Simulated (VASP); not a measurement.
## HfTa: single point with PBE

HfTa:

```xyz
4
Lattice="2.5609 -5.2627 0.0000 2.5609 5.2627 0.0000 0.0000 0.0000 3.1105" Properties=species:S:1:pos:R:3 pbc="T T T"
Hf    2.5609   -1.2876    0.7776
Hf    2.5609    1.2876    2.3328
Ta    2.5609   -4.1363    0.7776
Ta    2.5609    4.1363    2.3328
```

```json
{
  "Program": "VASP 6.6.1",
  "Task": "single point",
  "Functional": "PBE",
  "Potentials or basis": "VASP PAW PBE potentials, release 64 (Hf_pv, Ta_pv)",
  "Cutoff": "520 eV",
  "k mesh": "10 × 10 × 14",
  "Occupations": "gaussian, width 0.1 eV",
  "Spin": "no spin polarisation",
  "Dipole correction": "no",
  "Further INCAR settings": "ALGO = Fast; EDIFF = 1e-06; NBANDS = 29"
}
```

```json
{
  "Pressure": "-0.2 GPa",
  "Largest force": "0.017 eV/Å",
  "Band gap on the k mesh": "zero (bands 21 and 22 overlap by 1.31 eV)"
}
```

Forces on the atoms (eV/Å):
```
Hf   0.000  0.017  0.000
Hf   0.000 -0.017  0.000
Ta   0.000 -0.001  0.000
Ta   0.000  0.001  0.000
```

Levels at points of the mesh, in eV from the Fermi level:
| k point | band 18 | band 19 | band 20 | band 21 | band 22 | band 23 | band 24 | band 25 |
| --- | --- | --- | --- | --- | --- | --- | --- | --- |
| (0.00, 0.00, 0.00) | -1.66 | -0.95 | 0.03 | 0.19 | 0.43 | 0.56 | 1.24 | 1.79 |
| (0.50, 0.00, 0.00) | -1.36 | -0.64 | -0.10 | 0.36 | 0.52 | 0.72 | 1.19 | 1.56 |
| (0.50, 0.50, 0.00) | -1.58 | 0.22 | 0.25 | 0.54 | 0.70 | 0.86 | 1.70 | 2.07 |
| (0.00, 0.00, 0.50) | -1.64 | -0.91 | -0.91 | -0.37 | -0.37 | 1.33 | 1.33 | 1.78 |
| (0.50, 0.00, 0.50) | -1.94 | -1.38 | -1.38 | 0.50 | 0.50 | 1.45 | 1.45 | 2.34 |
| (0.50, 0.50, 0.50) | -1.70 | -0.77 | -0.77 | -0.48 | -0.48 | 0.87 | 0.87 | 1.07 |

Wall time 34 min on 1 thread of AMD EPYC 7R13 (shared host), peak memory 0.6 GiB.

Caveat: spin-orbit coupling is left out, which moves the levels of the heavy elements.
